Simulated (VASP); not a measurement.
Here is a VASP 6.6.1 calculation.

The input INCAR:

```
SYSTEM = CeC
ALGO = Normal
EDIFF = 1E-6
ENCUT = 520
GGA = PS
ISIF = 2
ISMEAR = 0
LASPH = .True.
LCHARG = .False.
LREAL = .False.
LWAVE = .False.
NBANDS = 15
NELM = 100
PREC = Accurate
SIGMA = 0.05
```

File KPOINTS:

```
k-points
0
Gamma
  10 10 10
  0 0 0
```

POSCAR

```
CeC
1.0
    0.0000000000      2.6747141170      2.6747141170
    2.6747141170      0.0000000000      2.6747141170
    2.6747141170      2.6747141170      0.0000000000
Ce C
1 1
Direct
    0.0000000000      0.0000000000      0.0000000000
    0.2500000000      0.2500000000      0.2500000000
```

Potentials or basis: VASP PAW PBE potentials, release 64 (Ce, C).

Run with:

```sh
$ cat potpaw_PBE.64/Ce/POTCAR potpaw_PBE.64/C/POTCAR > POTCAR
$ mpirun -np 1 vasp_std > vasp.out
```

(1) Predict the pressure.

(2) Predict the band gap on the k mesh.

## Answers

(1) 4.1 GPa.

(2) 0.05 eV, indirect (least direct gap 0.80 eV).

Caveat: the PAW data sets were made with another functional, which shifts forces and pressure a little; spin-orbit coupling is left out, which moves the levels of the heavy elements; without U or exact exchange the f levels are misplaced, which can close gaps and shift moments and volumes.

The PBEsol single point behind this (2 atoms in its input) needed 20 s of wall time on one MPI rank of Intel Xeon 6975P-C (Granite Rapids). The host was shared, so the time is rough.
